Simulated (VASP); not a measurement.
# Si2PbO3 (P-3m1) in VASP: a series of runs

Si2PbO3 is run at these levels: PBE; tasks: relaxation of cell and atoms.

Program: VASP 6.6.1. These are calculated values, not measurements. Logs are shortened: lines on timing, memory, paths and dates and some standing lists are left out, and cuts for length are marked.

**1. The cell of the first run**

The structure is trigonal, space group P-3m1 (No. 164). The conventional cell has a = 3.074 Å, b = 3.074 Å, c = 12.571 Å, α = 90.00°, β = 90.00°, γ = 120.00°. Within 2.5 Å of Si (site symmetry 3m) lie 6 O at 1.91 to 2.22 Å. Pb (site symmetry -3m) has 6 Pb at 3.07 Å within 4.0 Å. O (site symmetry -3m) has 6 Si at 2.22 Å and 6 O at 2.71 Å within 2.9 Å. O (site symmetry 3m) has 3 Si at 1.91 Å within 2.5 Å.

**2. Relaxation of cell and atoms, PBE**

Input file INCAR:

```
PREC = Accurate
ENCUT = 600
EDIFF = 1E-6
ISMEAR = 0
SIGMA = 0.1
LREAL = F
LASPH = T
NELM = 100
ALGO = Normal
ISIF = 3
LWAVE = F
LCHARG = F
GGA = PE
IBRION = 2
NSW = 100
EDIFFG = -0.01
```

Input file KPOINTS:

```
regular mesh
0
Gamma
  12 12 4
```

Input file POSCAR:

```
Si2PbO3
1.0
    3.0737276497      0.0000000000      0.0000000000
   -1.5368638249      2.6619262290      0.0000000000
    0.0000000000      0.0000000000     12.5714633251
Si Pb O
2 1 3
Direct
    0.6666666667      0.3333333333      0.1067181163
    0.3333333333      0.6666666667      0.8932818837
    0.0000000000      0.0000000000      0.5000000000
    0.0000000000      0.0000000000      0.0000000000
    0.3333333333      0.6666666667      0.1632836098
    0.6666666667      0.3333333333      0.8367163902
```

Potentials or basis: VASP PAW PBE potentials, release 64 (Si, Pb_d, O).

The run is started by

```sh
cat potpaw_PBE.64/Si/POTCAR potpaw_PBE.64/Pb_d/POTCAR potpaw_PBE.64/O/POTCAR > POTCAR
mpirun -np 1 vasp_std > vasp.out
```

OUTCAR:

```text
PREC = Accurate
   ENCUT = 600
   EDIFF = 1E-6
   ISMEAR = 0
   LREAL = F
   LASPH = T
   NELM = 100
   ISIF = 3
   GGA = PE
   IBRION = 2
   NSW = 100
   EDIFFG = -0.01

 ion  position               nearest neighbor table
   1  0.667  0.333  0.107-   5 1.91   5 1.91   5 1.91   4 2.22   4 2.22   4 2.22
   2  0.333  0.667  0.893-   6 1.91   6 1.91   6 1.91   4 2.22   4 2.22   4 2.22
   3  0.000  0.000  0.500-
   4  0.000  0.000  0.000-   1 2.22   2 2.22   1 2.22   2 2.22   1 2.22   2 2.22
   5  0.333  0.667  0.163-   1 1.91   1 1.91   1 1.91
   6  0.667  0.333  0.837-   2 1.91   2 1.91   2 1.91

  LATTYP: Found a hexagonal cell.
 ALAT       =     3.0737276497
 C/A-ratio  =     4.0899730743

  Lattice vectors:

 A1 = (   3.0737276497,   0.0000000000,   0.0000000000)
 A2 = (  -1.5368638249,   2.6619262290,   0.0000000000)
 A3 = (   0.0000000000,   0.0000000000,  12.5714633251)

Analysis of symmetry for initial positions (statically):
=====================================================================
 Subroutine PRICEL returns:
 Original cell was already a primitive cell.

 Routine SETGRP: Setting up the symmetry group for a
 hexagonal supercell.

 Subroutine GETGRP returns: Found 12 space group operations
 (whereof 12 operations were pure point group operations)
 out of a pool of 24 trial point group operations.

The static configuration has the point symmetry D_3d.

Analysis of symmetry for dynamics (positions and initial velocities):
=====================================================================
 Subroutine PRICEL returns:
 Original cell was already a primitive cell.

 Routine SETGRP: Setting up the symmetry group for a
 hexagonal supercell.

 Subroutine GETGRP returns: Found 12 space group operations
 (whereof 12 operations were pure point group operations)
 out of a pool of 24 trial point group operations.

The dynamic configuration has the point symmetry D_3d.

 Subroutine INISYM returns: Found 12 space group operations
 (whereof 12 operations are pure point group operations),
 and found     1 'primitive' translations

----------------------------------------------------------------------------------------

                                     Primitive cell

  volume of cell :     102.8602

  direct lattice vectors                    reciprocal lattice vectors
     3.073727650  0.000000000  0.000000000     0.325337868  0.187833906  0.000000000
[... 104 lines left out ...]
   PSTRESS=    0.0 pullay stress
   NELECT =      40.0000    total number of electrons
   NUPDOWN=      -1.0000    fix difference up-down
   EMIN   =  10.00;   EMAX   =-10.00  energy-range for DOS
   EFERMI =   0.00;   METHOD = LEGACY
   ISMEAR =     0;   SIGMA  =   0.10  broadening in eV -4-tet -1-fermi 0-gaus
   EFERMI_NEDOS =   21; number of points for ismear=-14 and -15
   IALGO  =     38    algorithm
   IMIX   =      4    mixing-type and parameters
     AMIX     =   0.40;   BMIX     =  1.00
     AMIX_MAG =   1.60;   BMIX_MAG =  1.00
  volume/ion in A,a.u.               =      17.14       115.69
  Fermi-wavevector in a.u.,A,eV,Ry     =   1.194939  2.258107 19.427477  1.427879
  Thomas-Fermi vector in A             =   2.330917
   LORBIT       =      0    0 simple, 1 ext, 2 COOP (PROOUT), +10 PAW based schemes
   GGA     = PE    functional components
   LHFCALC =     F    Hartree Fock is set to
   AEXX    =    0.0000 exact exchange contribution
   IVDW    =     0    specifies the selected vdW correction
   LEPSILON=     F    determine dielectric tensor
   LRPA    =     F    only Hartree local field effects (RPA)
 conjugate gradient relaxation of ions
 non-spin polarized calculation
 Gauss-broadening in eV      SIGMA  =   0.10
  energy-cutoff  :      600.00
  volume of cell :      102.86
 maximum number of plane-waves:      3468
 NGX is ok and might be reduce to    28

--------------------------------------- Ionic step        1  -------------------------------------------

 number of electron      40.0000004 magnetization

 Free energy of the ion-electron system (eV)
  ---------------------------------------------------
  ext. energy  EPLUGINS =         0.00000000
  ---------------------------------------------------
  free energy    TOTEN  =       -34.63730685 eV

  energy without entropy =      -34.62041613  energy(sigma->0) =      -34.62886149

------------------------ aborting loop because EDIFF is reached ----------------------------------------

  FORCE on cell =-STRESS in cart. coord.  units (eV):
  Direction    XX          YY          ZZ          XY          YZ          ZX
  --------------------------------------------------------------------------------------
  -------------------------------------------------------------------------------------
  Total        0.4478631      0.4478631      0.0787397     -0.0000000      0.0000000      0.0000000
  in kB        6.9760354      6.9760354      1.2264704     -0.0000000      0.0000000      0.0000000
  external PRESSURE =       5.0595137 kB  Pullay stress =       0.0000000 kB
[... 187 lines left out ...]
--------------------------------------- Ionic step        6  -------------------------------------------

 number of electron      40.0000004 magnetization

 Free energy of the ion-electron system (eV)
  ---------------------------------------------------
  ext. energy  EPLUGINS =         0.00000000
  ---------------------------------------------------
  free energy    TOTEN  =       -34.63842306 eV

  energy without entropy =      -34.62097881  energy(sigma->0) =      -34.62970093

 E-fermi :   5.7771     XC(G=0):  -9.2291

 val. band max:        5.7669788907   @ k =   0.1667   0.0833   0.5000
 cond. band min:       5.7790114102   @ k =  -0.1667   0.4167   0.2500
 fundamental gap:      0.0120325195
 Fermi energy:         5.7770750818

 k-point     1 :       0.0000    0.0000    0.0000
  band No.  band energies     occupation
      1     -17.0299      2.00000
      2     -16.3309      2.00000
      3     -14.7209      2.00000
      4     -11.8036      2.00000
      5     -11.6386      2.00000
      6     -11.6386      2.00000
[... 637 lines left out ...]
     23       8.7129      0.00000
     24      10.1279      0.00000

 [... further k-points ...]

------------------------ aborting loop because EDIFF is reached ----------------------------------------

  FORCE on cell =-STRESS in cart. coord.  units (eV):
  Direction    XX          YY          ZZ          XY          YZ          ZX
  --------------------------------------------------------------------------------------
  -------------------------------------------------------------------------------------
  Total       -0.0089876     -0.0089876      0.0333789      0.0000000      0.0000000     -0.0000000
  in kB       -0.1392659     -0.1392659      0.5172150      0.0000000      0.0000000     -0.0000000
  external PRESSURE =       0.0795611 kB  Pullay stress =       0.0000000 kB
[... 21 lines left out ...]
  FREE ENERGIE OF THE ION-ELECTRON SYSTEM (eV)
  ---------------------------------------------------
  free  energy   TOTEN  =       -34.6384230566 eV

  energy  without entropy=      -34.6209788116  energy(sigma->0) =      -34.62970093

 reached required accuracy - stopping structural energy minimisation
```

OSZICAR:

```text
N       E                     dE             d eps       ncg     rms          rms(c)
DAV:   1     0.395903330712E+03    0.39590E+03   -0.20921E+04  3312   0.186E+03
DAV:   2     0.158475545938E+02   -0.38006E+03   -0.37035E+03  3624   0.446E+02
DAV:   3    -0.356264901008E+02   -0.51474E+02   -0.50559E+02  4416   0.155E+02
[... 51 lines left out ...]
DAV:   1    -0.346384318025E+02   -0.30580E-04   -0.53354E-03  3312   0.596E-01    0.316E-02
DAV:   2    -0.346384291574E+02    0.26451E-05   -0.20480E-04  3936   0.113E-01    0.120E-02
DAV:   3    -0.346384290176E+02    0.13978E-06   -0.35293E-05  4448   0.298E-02    0.129E-02
DAV:   4    -0.346384234562E+02    0.55614E-05   -0.12141E-05  3560   0.173E-02    0.361E-03
DAV:   5    -0.346384230566E+02    0.39961E-06   -0.12533E-06  2136   0.107E-02
   6 F= -.34638423E+02 E0= -.34629701E+02  d E =-.227735E-04
```

CONTCAR:

```text
Si2PbO3
   1.00000000000000
     3.0815816258699185   -0.0000000000001476    0.0000000000000000
    -1.5407908129852146    2.6687279718842869   -0.0000000000000000
     0.0000000000000000    0.0000000000000000   12.5728538283354982
  Si              Pb              O
     2     1     3
Direct
     0.6666666667000030    0.3333333332999970    0.1066452302976885
     0.3333333332999970    0.6666666667000030    0.8933547697023115
     0.0000000000000000    0.0000000000000000    0.5000000000000000
     0.0000000000000000    0.0000000000000000    0.0000000000000000
     0.3333333332999970    0.6666666667000030    0.1630783908764078
     0.6666666667000030    0.3333333332999970    0.8369216091235923

  0.00000000E+00  0.00000000E+00  0.00000000E+00
  0.00000000E+00  0.00000000E+00  0.00000000E+00
  0.00000000E+00  0.00000000E+00  0.00000000E+00
  0.00000000E+00  0.00000000E+00  0.00000000E+00
  0.00000000E+00  0.00000000E+00  0.00000000E+00
  0.00000000E+00  0.00000000E+00  0.00000000E+00
```

It took 5.5 min on 1 thread of Intel Xeon 6975P-C (Granite Rapids), shared host; peak memory 0.42 GiB.

What came out:

```
Free energy                           : -34.6384 eV
Relaxed volume                        : 17.23 Å³/atom
Relaxed cell                          : a = 3.082 Å, b = 3.082 Å, c = 12.573 Å, α = 90.00°, β = 90.00°, γ = 120.00°
Space group after relaxing (to 0.1 Å) : P-3m1 (No. 164)
Energy gained by relaxing             : 0.2 meV/atom
Ionic steps                           : 6
Pressure after relaxing               : 0.0 GPa
Largest force after relaxing          : 0.008 eV/Å
Band gap on the k mesh                : zero (bands 20 and 21 overlap by 1.05 eV)
```

Forces on the atoms (eV/Å):
```
Si   0.000  0.000 -0.008
Si   0.000  0.000  0.008
Pb   0.000  0.000  0.000
O    0.000  0.000  0.000
O    0.000  0.000 -0.006
O    0.000  0.000  0.006
```

Step by step:
```
step  energy change (eV)  largest force (eV/Å)  pressure (GPa)  volume (Å³)
   1              0.0000                0.0213            0.51       102.86
   2             -0.0006                0.0515           -0.31       103.67
   3             -0.0010                0.0264           -0.01       103.36
   4             -0.0011                0.0153            0.01       103.37
   5             -0.0011                0.0132            0.01       103.37
   6             -0.0011                0.0082            0.01       103.40
```

Final structure:
```
Si Pb O
1.0
     3.08158    0.00000    0.00000
    -1.54079    2.66873    0.00000
     0.00000    0.00000   12.57285
Si Pb O
2 1 3
Direct
  0.66667 0.33333 0.10665
  0.33333 0.66667 0.89335
  0.00000 0.00000 0.50000
  0.00000 0.00000 0.00000
  0.33333 0.66667 0.16308
  0.66667 0.33333 0.83692
```

Caveat: spin-orbit coupling is left out, which moves the levels of the heavy elements.

**3. Relaxation of cell and atoms, PBE**

This run uses another cell than the first one, of 18.24 Å³/atom.

Input file INCAR:

```
SYSTEM = Si2PbO3
ALGO = Normal
EDIFF = 1E-6
EDIFFG = -0.01
ENCUT = 600
GGA = PE
IBRION = 2
ISIF = 3
ISMEAR = 0
LASPH = .TRUE.
LCHARG = .FALSE.
LREAL = .FALSE.
LWAVE = .FALSE.
NELM = 60
NSW = 100
PREC = Accurate
SIGMA = 0.1
```

Input file KPOINTS:

```
k-points
0
G
  12 12 4
  0 0 0
```

Input file POSCAR:

```
Si2PbO3
1.0
    3.0810031982      0.0000000000      0.0000000000
   -1.5405015991      2.6682270387      0.0000000000
    0.0000000000      0.0000000000     13.3127389239
Si Pb O
2 1 3
Direct
    0.6666666667      0.3333333333      0.1006547516
    0.3333333333      0.6666666667      0.8993452484
    0.0000000000      0.0000000000      0.5000000000
    0.0000000000      0.0000000000      0.0000000000
    0.3333333333      0.6666666667      0.1538783063
    0.6666666667      0.3333333333      0.8461216937
```

Potentials or basis: VASP PAW PBE potentials, release 64 (Si, Pb_d, O).

The run is started by

```sh
cat potpaw_PBE.64/Si/POTCAR potpaw_PBE.64/Pb_d/POTCAR potpaw_PBE.64/O/POTCAR > POTCAR
mpirun -np 1 vasp_std > vasp.out
```

Run time: 3.4 min. Hardware: 1 thread of Intel Xeon 6975P-C (Granite Rapids), shared host; peak memory 0.43 GiB.

The run converged. Its results:

- Free energy: -34.6452 eV
- Energy gained by relaxing: 0.0 meV/atom
- Ionic steps: 2
- Pressure after relaxing: 0.0 GPa
- Largest force after relaxing: 0.007 eV/Å
- Band gap on the k mesh: zero (bands 20 and 21 overlap by 1.04 eV)

Forces in eV/Å, atoms in the order of the input:
```
Si   0.000  0.000  0.007
Si   0.000  0.000 -0.007
Pb   0.000  0.000  0.000
O    0.000  0.000  0.000
O    0.000  0.000  0.007
O    0.000  0.000 -0.007
```

Final structure:
```
Si Pb O
1.0
     3.08150    0.00000    0.00000
    -1.54075    2.66865    0.00000
     0.00000    0.00000   13.30720
Si Pb O
2 1 3
Cartesian
  1.5407 0.8896 1.3394
  0.0000 1.7791 11.9678
  3.0815 0.0000 6.6536
  3.0815 0.0000 13.3072
  0.0000 1.7791 2.0482
  1.5407 0.8896 11.2590
```

Levels at points of the mesh, in eV from the Fermi level:
```csv
k point,band 16,band 17,band 18,band 19,band 20,band 21,band 22,band 23,band 24
"(0.00, 0.00, 0.00)",-5.16,-5.16,-4.69,-2.67,-2.60,-0.68,0.61,3.33,4.63
"(0.50, 0.00, 0.00)",-5.95,-5.36,-4.70,-4.04,-1.45,1.35,1.65,1.78,4.12
"(0.00, 0.00, 0.50)",-5.16,-5.16,-4.67,-2.90,-2.36,-0.72,0.62,3.29,4.63
"(0.50, 0.00, 0.50)",-5.95,-5.36,-4.70,-4.04,-1.45,1.36,1.66,1.77,4.07
```

Caveat: spin-orbit coupling is left out, which moves the levels of the heavy elements.

(Continued in part 2 of 2.)

The gap in the log of VASP goes by the Fermi energy; the results here count the filled bands.